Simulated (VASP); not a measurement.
# Ru (P6_3/mmc) in VASP: further runs, part 2 of 2

VASP 6.6.1. The steps go on from the part before.

## (3) Single point, PBE

This run uses another cell than the first one, of 16.89 Å³/atom.

File INCAR:

```
SYSTEM = Ru
  PREC = Accurate
  ENCUT = 520
  EDIFF = 1E-7
  ISMEAR = 0
  SIGMA = 0.15
  LREAL = .False.
  LASPH = .True.
  NELM = 80
  ALGO = Fast
  ISIF = 2
  LWAVE = .False.
  LCHARG = .False.
  GGA = PE
  NBANDS = 21
```

File KPOINTS:

```
regular mesh
0
Gamma
  18 18 10
  0 0 0
```

File POSCAR:

```
Ru
1.0
    2.8467000000      0.0000000000      0.0000000000
   -1.4233500000      2.4653145169      0.0000000000
    0.0000000000      0.0000000000      4.8123000000
Ru
2
Direct
    0.3333333333      0.6666666667      0.2500000000
    0.6666666667      0.3333333333      0.7500000000
```

Potentials or basis: VASP PAW PBE potentials, release 64 (Ru_pv).

Command:

```sh
$ cat potpaw_PBE.64/Ru_pv/POTCAR > POTCAR
$ mpirun -np 1 vasp_std > vasp.out
```

OUTCAR:

```text
SYSTEM = Ru
   PREC = Accurate
   ENCUT = 520
   EDIFF = 1E-7
   ISMEAR = 0
   LREAL = .False.
   LASPH = .True.
   NELM = 80
   ISIF = 2
   GGA = PE

 ion  position               nearest neighbor table
   1  0.333  0.667  0.250-   2 2.91   2 2.91   2 2.91   2 2.91   2 2.91   2 2.91
   2  0.667  0.333  0.750-   1 2.91   1 2.91   1 2.91   1 2.91   1 2.91   1 2.91

  LATTYP: Found a hexagonal cell.
 ALAT       =     2.8467000000
 C/A-ratio  =     1.6904837180

  Lattice vectors:

 A1 = (   2.8467000000,   0.0000000000,   0.0000000000)
 A2 = (  -1.4233500000,   2.4653145169,   0.0000000000)
 A3 = (   0.0000000000,   0.0000000000,   4.8123000000)

Analysis of symmetry for initial positions (statically):
=====================================================================
 Subroutine PRICEL returns:
 Original cell was already a primitive cell.

 Routine SETGRP: Setting up the symmetry group for a
 hexagonal supercell.

 Subroutine GETGRP returns: Found 24 space group operations
 (whereof 12 operations were pure point group operations)
 out of a pool of 24 trial point group operations.

The static configuration has the point symmetry D_3d.
 The point group associated with its full space group is D_6h.

Analysis of symmetry for dynamics (positions and initial velocities):
=====================================================================
 Subroutine PRICEL returns:
 Original cell was already a primitive cell.

 Routine SETGRP: Setting up the symmetry group for a
 hexagonal supercell.

 Subroutine GETGRP returns: Found 24 space group operations
 (whereof 12 operations were pure point group operations)
 out of a pool of 24 trial point group operations.

The dynamic configuration has the point symmetry D_3d.
 The point group associated with its full space group is D_6h.

 Subroutine INISYM returns: Found 24 space group operations
 (whereof 12 operations are pure point group operations),
 and found     1 'primitive' translations

----------------------------------------------------------------------------------------

                                     Primitive cell

  volume of cell :      33.7728

  direct lattice vectors                    reciprocal lattice vectors
     2.846700000  0.000000000  0.000000000     0.351283943  0.202813879  0.000000000
    -1.423350000  2.465314517  0.000000000     0.000000000  0.405627758  0.000000000
     0.000000000  0.000000000  4.812300000     0.000000000  0.000000000  0.207800844

  length of vectors
     2.846700000  2.846700000  4.812300000     0.405627758  0.405627758  0.207800844

  position of ions in fractional coordinates (direct lattice)
     0.333333333  0.666666667  0.250000000
     0.666666667  0.333333333  0.750000000

  ion indices of the primitive-cell ions
   primitive index   ion index
                 1           1
                 2           2

----------------------------------------------------------------------------------------

 KPOINTS: regular mesh

Automatic generation of k-mesh.
 Grid dimensions read from file:
 generate k-points for:   18   18   10

 Generating k-lattice:

  Cartesian coordinates                     Fractional coordinates (reciprocal lattice)
     0.019515775  0.011267438  0.000000000     0.055555556 -0.000000000  0.000000000
     0.000000000  0.022534875  0.000000000     0.000000000  0.055555556  0.000000000
     0.000000000  0.000000000  0.020780084     0.000000000  0.000000000  0.100000000

  Length of vectors
     0.022534875  0.022534875  0.020780084

  Shift w.r.t. Gamma in fractional coordinates (k-lattice)
     0.000000000  0.000000000  0.000000000

 Subroutine IBZKPT returns following result:
 ===========================================

 Found    222 irreducible k-points:

 Following reciprocal coordinates:
            Coordinates               Weight
  0.000000  0.000000  0.000000      1.000000
  0.055556  0.000000  0.000000      6.000000
  0.111111  0.000000  0.000000      6.000000
  0.166667 -0.000000  0.000000      6.000000
  0.222222  0.000000  0.000000      6.000000
  0.277778  0.000000  0.000000      6.000000
[... 16 lines left out ...]
  0.333333  0.111111  0.000000     12.000000
  0.388889  0.111111  0.000000     12.000000
 [... further k-points ...]
   k-points           NKPTS =    222   k-points in BZ     NKDIM =    222   number of bands    NBANDS=     21
   number of dos      NEDOS =    301   number of ions     NIONS =      2
   total plane-waves  NPLWV =  20736
   dimension x,y,z NGX =    24 NGY =   24 NGZ =   36
   dimension x,y,z NGXF=    48 NGYF=   48 NGZF=   72
   ions per type =               2
   NGX,Y,Z   is equivalent  to a cutoff of  14.02, 14.02, 12.44 a.u.
   NGXF,Y,Z  is equivalent  to a cutoff of  28.03, 28.03, 24.87 a.u.
 SYSTEM =  Ru
   PREC   = accura    normal or accurate (medium, high low for compatibility)
   ISTART =      0    job   : 0-new  1-cont  2-samecut
   ICHARG =      2    charge: 1-file 2-atom 10-const
   ISPIN  =      1    spin polarized calculation?
   LNONCOLLINEAR =      F non collinear calculations
   LSORBIT =      F    spin-orbit coupling
   LASPH  =      T    aspherical Exc in radial PAW
   ENCUT  =  520.0 eV  38.22 Ry    6.18 a.u.   5.29  5.29  8.95*2*pi/ulx,y,z
   NELM   =     80;   NELMIN=  2; NELMDL= -5     # of ELM steps
   EDIFF  = 0.1E-06   stopping-criterion for ELM
   LREAL  =      F    real-space projection
   EDIFFG = 0.1E-05   stopping-criterion for IOM
   NSW    =      0    number of steps for IOM
   IBRION =     -1    ionic relax: 0-MD 1-quasi-New 2-CG
   NFREE  =      0    steps in history (QN), initial steepest desc. (CG)
   ISIF   =      2    stress and relaxation
   ISYM   =      2    0-nonsym 1-usesym 2-fastsym
   POTIM  = 0.5000    time-step for ionic-motion
   TEBEG  =    0.0;   TEEND  =   0.0 temperature during run
   PSTRESS=    0.0 pullay stress
   NELECT =      28.0000    total number of electrons
   NUPDOWN=      -1.0000    fix difference up-down
   EMIN   =  10.00;   EMAX   =-10.00  energy-range for DOS
   EFERMI =   0.00;   METHOD = LEGACY
   ISMEAR =     0;   SIGMA  =   0.15  broadening in eV -4-tet -1-fermi 0-gaus
   EFERMI_NEDOS =   21; number of points for ismear=-14 and -15
   IALGO  =     68    algorithm
   IMIX   =      4    mixing-type and parameters
     AMIX     =   0.40;   BMIX     =  1.00
     AMIX_MAG =   1.60;   BMIX_MAG =  1.00
  volume/ion in A,a.u.               =      16.89       113.95
  Fermi-wavevector in a.u.,A,eV,Ry     =   1.537937  2.906280 32.181191  2.365251
  Thomas-Fermi vector in A             =   2.644376
   LORBIT       =      0    0 simple, 1 ext, 2 COOP (PROOUT), +10 PAW based schemes
   GGA     = PE    functional components
   LHFCALC =     F    Hartree Fock is set to
   AEXX    =    0.0000 exact exchange contribution
   IVDW    =     0    specifies the selected vdW correction
   LEPSILON=     F    determine dielectric tensor
   LRPA    =     F    only Hartree local field effects (RPA)
 non-spin polarized calculation
 RMM-DIIS sequential band-by-band and
 Gauss-broadening in eV      SIGMA  =   0.15
  energy-cutoff  :      520.00
  volume of cell :       33.77
 maximum number of plane-waves:       925
 NGX is ok and might be reduce to    24

 number of electron      28.0000005 magnetization

 Free energy of the ion-electron system (eV)
  ---------------------------------------------------
  ext. energy  EPLUGINS =         0.00000000
  ---------------------------------------------------
  free energy    TOTEN  =       -17.47039095 eV

  energy without entropy =      -17.44681218  energy(sigma->0) =      -17.45860156

 E-fermi :   9.2454     XC(G=0): -12.8046

 val. band max:        9.2381088185   @ k =   0.1667  -0.0000   0.4000
 cond. band min:       9.2528607078   @ k =   0.3889   0.1667   0.3000
 fundamental gap:      0.0147518893
 Fermi energy:         9.2454242159

 k-point     1 :       0.0000    0.0000    0.0000
  band No.  band energies     occupation
      1     -33.6822      2.00000
      2     -33.2419      2.00000
      3     -33.2419      2.00000
      4     -33.2252      2.00000
      5     -33.1841      2.00000
      6     -33.1841      2.00000
[... 13 lines left out ...]
     20      20.0147      0.00000
     21      20.0152      0.00000

 k-point     2 :       0.0556    0.0000    0.0000
  band No.  band energies     occupation
      1     -33.6773      2.00000
      2     -33.2550      2.00000
      3     -33.2459      2.00000
      4     -33.2266      2.00000
      5     -33.1975      2.00000
      6     -33.1865      2.00000
[... 520 lines left out ...]
 k-point    24 :       0.3889    0.1111    0.0000
  band No.  band energies     occupation
      1     -33.6481      2.00000
      2     -33.5852      2.00000
      3     -33.4712      2.00000
      4     -33.3901      2.00000
      5     -33.3221      2.00000
      6     -33.2995      2.00000
[... 13 lines left out ...]
     20      18.8024      0.00000
     21      20.4112      0.00000

 [... further k-points ...]
[... 5 lines left out ...]
  --------------------------------------------------------------------------------------
  -------------------------------------------------------------------------------------
  Total       -6.8151150     -6.8151150    -10.2758116     -0.0000000     -0.0000000     -0.0000000
  in kB     -323.3084401   -323.3084401   -487.4835735     -0.0000000     -0.0000000     -0.0000000
  external PRESSURE =    -378.0334846 kB  Pullay stress =       0.0000000 kB

 VOLUME and BASIS-vectors are now :
 -----------------------------------------------------------------------------
  energy-cutoff  :      520.00
  volume of cell :       33.77
      direct lattice vectors                 reciprocal lattice vectors
     2.846700000  0.000000000  0.000000000     0.351283943  0.202813879  0.000000000
    -1.423350000  2.465314517  0.000000000     0.000000000  0.405627758  0.000000000
     0.000000000  0.000000000  4.812300000     0.000000000  0.000000000  0.207800844

 POSITION                                       TOTAL-FORCE (eV/Angst)
 -----------------------------------------------------------------------------------
     -0.00000      1.64354      1.20307        -0.000000     -0.000000      0.000000
      1.42335      0.82177      3.60922         0.000000      0.000000      0.000000
 -----------------------------------------------------------------------------------
    total drift:                               -0.000000      0.000000     -0.000000

  FREE ENERGIE OF THE ION-ELECTRON SYSTEM (eV)
  ---------------------------------------------------
  free  energy   TOTEN  =       -17.4703909469 eV

  energy  without entropy=      -17.4468121795  energy(sigma->0) =      -17.45860156
```

OSZICAR:

```text
N       E                     dE             d eps       ncg     rms          rms(c)
DAV:   1     0.281050035150E+03    0.28105E+03   -0.17552E+04  9372   0.143E+03
DAV:   2    -0.133935039499E+02   -0.29444E+03   -0.28568E+03  9624   0.429E+02
DAV:   3    -0.188982717751E+02   -0.55048E+01   -0.54560E+01 10799   0.651E+01
DAV:   4    -0.189416113610E+02   -0.43340E-01   -0.43309E-01 12132   0.543E+00
DAV:   5    -0.189421704831E+02   -0.55912E-03   -0.55715E-03 10773   0.537E-01    0.111E+01
RMM:   6    -0.175009974347E+02    0.14412E+01   -0.37680E+00  9464   0.155E+01    0.183E+00
RMM:   7    -0.174754185130E+02    0.25579E-01   -0.23062E-01  9913   0.312E+00    0.733E-01
RMM:   8    -0.174708184403E+02    0.46001E-02   -0.18302E-02 10302   0.125E+00    0.241E-01
RMM:   9    -0.174703840069E+02    0.43443E-03   -0.19240E-03 10512   0.374E-01    0.335E-02
RMM:  10    -0.174703904828E+02   -0.64759E-05   -0.27730E-04 10753   0.119E-01    0.168E-02
RMM:  11    -0.174703904998E+02   -0.16962E-07   -0.44828E-05 11809   0.484E-02    0.311E-03
RMM:  12    -0.174703899352E+02    0.56461E-06   -0.72636E-06 12336   0.177E-02    0.224E-03
RMM:  13    -0.174703912279E+02   -0.12928E-05   -0.14847E-06 11261   0.114E-02    0.130E-03
RMM:  14    -0.174703908330E+02    0.39492E-06   -0.55442E-07  9795   0.601E-03    0.298E-04
RMM:  15    -0.174703910046E+02   -0.17154E-06   -0.11058E-07  7026   0.299E-03    0.116E-04
RMM:  16    -0.174703909469E+02    0.57705E-07   -0.45201E-08  6244   0.158E-03
   1 F= -.17470391E+02 E0= -.17458602E+02  d E =-.235788E-01
```

Run time: 55 s. Hardware: 1 thread of Intel Xeon 6975P-C (Granite Rapids), shared host; peak memory 0.24 GiB.

Results:

| Property | Result |
| --- | --- |
| Free energy | -17.4704 eV |
| Pressure | -37.8 GPa |
| Band gap on the k mesh | zero (bands 14 and 15 overlap by 2.06 eV) |

Stress tensor (GPa, compression positive):
```
-32.33   0.00   0.00
  0.00 -32.33   0.00
  0.00   0.00 -48.75
```

Caveat: the stress differs along the axes, from -49 to -32 GPa.
